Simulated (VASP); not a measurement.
# BaTiO3 (P4/mmm) in VASP: notebook, part 2 of 2

VASP 6.6.1. The steps go on from the part before.

## Step 3: Single point, PBE

File INCAR:

```
ALGO = Normal
EDIFF = 1E-6
ENCUT = 520
GGA = PE
ISIF = 2
ISMEAR = 0
LASPH = T
LCHARG = F
LREAL = F
LWAVE = F
NBANDS = 28
NELM = 100
PREC = Accurate
SIGMA = 0.05
```

File KPOINTS:

```
k-points
0
Gamma
  8 8 8
```

File POSCAR:

```
BaTiO3
1.0
    4.5116623433      0.0000000000      0.0000000000
    0.0000000000      4.5116623433      0.0000000000
    0.0000000000      0.0000000000      3.1897845285
Ba Ti O
1 1 3
Direct
    0.0000000000      0.0000000000      0.0000000000
    0.5000000000      0.5000000000      0.5000000000
    0.5000000000      0.5000000000      0.0000000000
    0.5000000000      0.0000000000      0.5000000000
    0.0000000000      0.5000000000      0.5000000000
```

Potentials or basis: VASP PAW PBE potentials, release 64 (Ba_sv, Ti_sv, O).

Run with:

```bash
$ cat potpaw_PBE.64/Ba_sv/POTCAR potpaw_PBE.64/Ti_sv/POTCAR potpaw_PBE.64/O/POTCAR > POTCAR
$ mpirun -np 1 vasp_std > vasp.out
```

OUTCAR:

```text
EDIFF = 1E-6
   ENCUT = 520
   GGA = PE
   ISIF = 2
   ISMEAR = 0
   LASPH = T
   LREAL = F
   NELM = 100
   PREC = Accurate

 ion  position               nearest neighbor table
   1  0.000  0.000  0.000-   4 2.76   5 2.76   4 2.76   5 2.76   5 2.76   5 2.76   4 2.76   4 2.76
                             3 3.19   3 3.19   3 3.19   3 3.19   2 3.57   2 3.57   2 3.57   2 3.57
   2  0.500  0.500  0.500-   3 1.59   3 1.59   5 2.26   4 2.26   4 2.26   5 2.26   1 3.57   1 3.57
                             1 3.57   1 3.57   1 3.57   1 3.57   1 3.57   1 3.57
   3  0.500  0.500  0.000-   2 1.59   2 1.59   1 3.19   1 3.19   1 3.19   1 3.19
   4  0.500  0.000  0.500-   2 2.26   2 2.26   1 2.76   1 2.76   1 2.76   1 2.76
   5  0.000  0.500  0.500-   2 2.26   2 2.26   1 2.76   1 2.76   1 2.76   1 2.76

  LATTYP: Found a simple tetragonal cell.
 ALAT       =     4.5116623433
 C/A-ratio  =     0.7070087001

  Lattice vectors:

 A1 = (   4.5116623433,   0.0000000000,   0.0000000000)
 A2 = (   0.0000000000,   4.5116623433,   0.0000000000)
 A3 = (   0.0000000000,   0.0000000000,   3.1897845285)

Analysis of symmetry for initial positions (statically):
=====================================================================
 Subroutine PRICEL returns:
 Original cell was already a primitive cell.

 Routine SETGRP: Setting up the symmetry group for a
 simple tetragonal supercell.

 Subroutine GETGRP returns: Found 16 space group operations
 (whereof 16 operations were pure point group operations)
 out of a pool of 16 trial point group operations.

The static configuration has the point symmetry D_4h.

Analysis of symmetry for dynamics (positions and initial velocities):
=====================================================================
 Subroutine PRICEL returns:
 Original cell was already a primitive cell.
[... 131 lines left out ...]
   IALGO  =     38    algorithm
   IMIX   =      4    mixing-type and parameters
     AMIX     =   0.40;   BMIX     =  1.00
     AMIX_MAG =   1.60;   BMIX_MAG =  1.00
  volume/ion in A,a.u.               =      12.99        87.63
  Fermi-wavevector in a.u.,A,eV,Ry     =   1.392996  2.632381 26.401274  1.940439
  Thomas-Fermi vector in A             =   2.516685
   LORBIT       =      0    0 simple, 1 ext, 2 COOP (PROOUT), +10 PAW based schemes
   GGA     = PE    functional components
   LHFCALC =     F    Hartree Fock is set to
   AEXX    =    0.0000 exact exchange contribution
   IVDW    =     0    specifies the selected vdW correction
   LEPSILON=     F    determine dielectric tensor
   LRPA    =     F    only Hartree local field effects (RPA)
 non-spin polarized calculation
 Gauss-broadening in eV      SIGMA  =   0.05
  energy-cutoff  :      520.00
  volume of cell :       64.93
 maximum number of plane-waves:      1769
 NGX is ok and might be reduce to    36
   NGX = 17   NGY = 17   NGZ = 11

 number of electron      39.9999977 magnetization

 Free energy of the ion-electron system (eV)
  ---------------------------------------------------
  ext. energy  EPLUGINS =         0.00000000
  ---------------------------------------------------
  free energy    TOTEN  =       -35.03601634 eV

  energy without entropy =      -35.03601634  energy(sigma->0) =      -35.03601634

 E-fermi :   4.7310     XC(G=0): -11.1383

 val. band max:        4.3655403977   @ k =   0.0000   0.0000   0.0000
 cond. band min:       5.1592991807   @ k =   0.0000   0.0000   0.0000
 fundamental gap:      0.7937587831
 Fermi energy:         4.7309843664

 k-point     1 :       0.0000    0.0000    0.0000
  band No.  band energies     occupation
      1     -52.7014      2.00000
      2     -29.7168      2.00000
      3     -28.8052      2.00000
      4     -28.8052      2.00000
      5     -21.5303      2.00000
      6     -15.3014      2.00000
[... 733 lines left out ...]
     27      11.2318      0.00000
     28      12.1427      0.00000

 [... further k-points ...]

------------------------ aborting loop because EDIFF is reached ----------------------------------------

  FORCE on cell =-STRESS in cart. coord.  units (eV):
  Direction    XX          YY          ZZ          XY          YZ          ZX
  --------------------------------------------------------------------------------------
  -------------------------------------------------------------------------------------
  Total       -5.0169060     -5.0169060     50.2708033      0.0000000      0.0000000      0.0000000
  in kB     -123.7975414   -123.7975414   1240.4860404      0.0000000      0.0000000      0.0000000
  external PRESSURE =     330.9636525 kB  Pullay stress =       0.0000000 kB

 VOLUME and BASIS-vectors are now :
 -----------------------------------------------------------------------------
  energy-cutoff  :      520.00
  volume of cell :       64.93
      direct lattice vectors                 reciprocal lattice vectors
     4.511662343  0.000000000  0.000000000     0.221647793  0.000000000  0.000000000
     0.000000000  4.511662343  0.000000000     0.000000000  0.221647793  0.000000000
     0.000000000  0.000000000  3.189784529     0.000000000  0.000000000  0.313500800

 POSITION                                       TOTAL-FORCE (eV/Angst)
 -----------------------------------------------------------------------------------
      0.00000      0.00000      0.00000         0.000000      0.000000      0.000000
      2.25583      2.25583      1.59489         0.000000      0.000000      0.000000
      2.25583      2.25583      0.00000         0.000000      0.000000      0.000000
      2.25583      0.00000      1.59489         0.000000      0.000000      0.000000
      0.00000      2.25583      1.59489         0.000000      0.000000      0.000000
 -----------------------------------------------------------------------------------
    total drift:                                0.000000      0.000000      0.000000

  FREE ENERGIE OF THE ION-ELECTRON SYSTEM (eV)
  ---------------------------------------------------
  free  energy   TOTEN  =       -35.0360163390 eV

  energy  without entropy=      -35.0360163390  energy(sigma->0) =      -35.03601634
```

OSZICAR:

```text
N       E                     dE             d eps       ncg     rms          rms(c)
DAV:   1     0.449929670759E+03    0.44993E+03   -0.20966E+04  4200   0.155E+03
DAV:   2     0.238985570112E+01   -0.44754E+03   -0.42798E+03  4792   0.432E+02
DAV:   3    -0.436834796495E+02   -0.46073E+02   -0.45405E+02  6064   0.137E+02
DAV:   4    -0.456886058691E+02   -0.20051E+01   -0.19983E+01  6004   0.249E+01
DAV:   5    -0.457382271490E+02   -0.49621E-01   -0.49606E-01  5752   0.327E+00    0.334E+01
DAV:   6    -0.352270166334E+02    0.10511E+02   -0.50998E+01  5472   0.663E+01    0.117E+01
DAV:   7    -0.352333535179E+02   -0.63369E-02   -0.11258E+01  5300   0.241E+01    0.968E+00
DAV:   8    -0.350409341727E+02    0.19242E+00   -0.16866E+00  5752   0.111E+01    0.289E+00
DAV:   9    -0.350400429272E+02    0.89125E-03   -0.25120E-01  5744   0.398E+00    0.860E-01
DAV:  10    -0.350384497263E+02    0.15932E-02   -0.43374E-02  5076   0.143E+00    0.617E-01
DAV:  11    -0.350361803002E+02    0.22694E-02   -0.85323E-03  5636   0.827E-01    0.168E-01
DAV:  12    -0.350360502946E+02    0.13001E-03   -0.21685E-03  5608   0.321E-01    0.522E-02
DAV:  13    -0.350360150374E+02    0.35257E-04   -0.28315E-04  5204   0.167E-01    0.235E-02
DAV:  14    -0.350360168148E+02   -0.17774E-05   -0.22578E-05  5348   0.306E-02    0.127E-02
DAV:  15    -0.350360163390E+02    0.47580E-06   -0.81690E-06  5104   0.211E-02
   1 F= -.35036016E+02 E0= -.35036016E+02  d E =-.347725E-27
```

Run time: 3.4 min. Hardware: 1 thread of Intel Xeon 8259CL, shared host; peak memory 0.28 GiB.

What came out:

```
Free energy            : -35.0360 eV
Pressure               : 33.1 GPa
Band gap on the k mesh : 0.79 eV
```

Levels at points of the mesh, in eV from the valence-band top:
```
           k point  band 18  band 19  band 20  band 21  band 22  band 23
(0.00, 0.00, 0.00)    -0.65    -0.44     0.00     0.79     1.45     1.45
(0.50, 0.00, 0.00)    -1.16    -0.89    -0.36     1.48     2.14     2.23
(0.50, 0.50, 0.00)    -1.28    -1.28    -0.79     2.22     2.22     2.41
(0.00, 0.00, 0.50)    -2.29    -1.32    -1.32     1.44     2.56     5.85
(0.50, 0.00, 0.50)    -1.49    -1.10    -1.01     2.30     3.17     5.64
(0.50, 0.50, 0.50)    -0.92    -0.62    -0.62     2.81     4.88     4.88
```

Caveat: the cell stands under pressure; spin-orbit coupling is left out, which moves the levels of the heavy elements. A k mesh can miss the band edges.

## Step 4: Single point, PBE

INCAR, as its differences from that of step 3:

```diff
@@ -1,3 +1,3 @@
 ALGO = Normal
-EDIFF = 1E-6
+EDIFF = 1E-7
 ENCUT = 520
```

KPOINTS is that of step 3.

POSCAR, as its differences from that of step 3:

```diff
@@ -2,5 +2,5 @@
 1.0
-    4.5116623433      0.0000000000      0.0000000000
-    0.0000000000      4.5116623433      0.0000000000
-    0.0000000000      0.0000000000      3.1897845285
+    3.5809087749      0.0000000000      0.0000000000
+    0.0000000000      3.5809087749      0.0000000000
+    0.0000000000      0.0000000000      5.0634673161
 Ba Ti O
```

Run with:

```bash
$ cat potpaw_PBE.64/Ba_sv/POTCAR potpaw_PBE.64/Ti_sv/POTCAR potpaw_PBE.64/O/POTCAR > POTCAR
$ mpirun -np 1 vasp_std > vasp.out
```

It took 4.1 min on 1 thread of Intel Xeon 8259CL, shared host; peak memory 0.27 GiB.

Results (log left out):

```yaml
Free_energy: -37.1381 eV
Pressure: 30.0 GPa
Band_gap_on_the_k_mesh: 1.02 eV (least direct gap 1.58 eV)
```

Stress tensor (GPa, compression positive):
```
 51.48   0.00   0.00
  0.00  51.48   0.00
  0.00   0.00 -13.09
```

Levels at points of the mesh, in eV from the valence-band top:
| k point | band 17 | band 18 | band 19 | band 20 | band 21 | band 22 | band 23 | band 24 |
| --- | --- | --- | --- | --- | --- | --- | --- | --- |
| (0.00, 0.00, 0.00) | -1.15 | -1.15 | -0.56 | -0.56 | 1.02 | 1.02 | 1.42 | 1.44 |
| (0.50, 0.00, 0.00) | -2.76 | -2.57 | -1.84 | -1.50 | 1.25 | 1.97 | 3.94 | 4.12 |
| (0.50, 0.50, 0.00) | -2.25 | -0.22 | -0.02 | -0.02 | 2.39 | 3.96 | 3.96 | 4.77 |
| (0.00, 0.00, 0.50) | -1.08 | -1.08 | -0.79 | -0.79 | 1.46 | 1.50 | 1.50 | 3.43 |
| (0.50, 0.00, 0.50) | -2.69 | -2.57 | -2.15 | -2.07 | 1.57 | 3.61 | 3.93 | 4.12 |
| (0.50, 0.50, 0.50) | -3.01 | -0.22 | 0.00 | 0.00 | 4.01 | 4.01 | 4.31 | 4.31 |

Caveat: the cell stands under pressure; spin-orbit coupling is left out, which moves the levels of the heavy elements. A k mesh can miss the band edges.

## Step 5: The runs side by side

| cell | gap on the mesh (eV) | pressure (GPa) |
| --- | --- | --- |
| a = 4.640, b = 4.640, c = 3.016 Å, 5 atoms | - | 51.9 |
| a = 4.512, b = 4.512, c = 3.190 Å, 5 atoms | 0.79 | 33.1 |
| a = 3.581, b = 3.581, c = 5.063 Å, 5 atoms | 1.02 | 30.0 |

Alike in all rows: task single point; level PBE; potentials or basis VASP PAW PBE potentials, release 64 (Ba_sv, Ti_sv, O); no spin polarisation; k mesh 8 × 8 × 8; cutoff (eV) 520; smearing gaussian 0.05 eV.

Caveats: the cell stands under pressure; spin-orbit coupling is left out, which moves the levels of the heavy elements; atoms lie so close that the PAW spheres overlap strongly, which falsifies energies and pressures (at least some runs); semilocal functionals often make such compounds metallic where correlation or magnetic order opens a gap, which also shifts bond lengths (at least some runs).

Absolute energies hang on the potentials; compare differences alone.
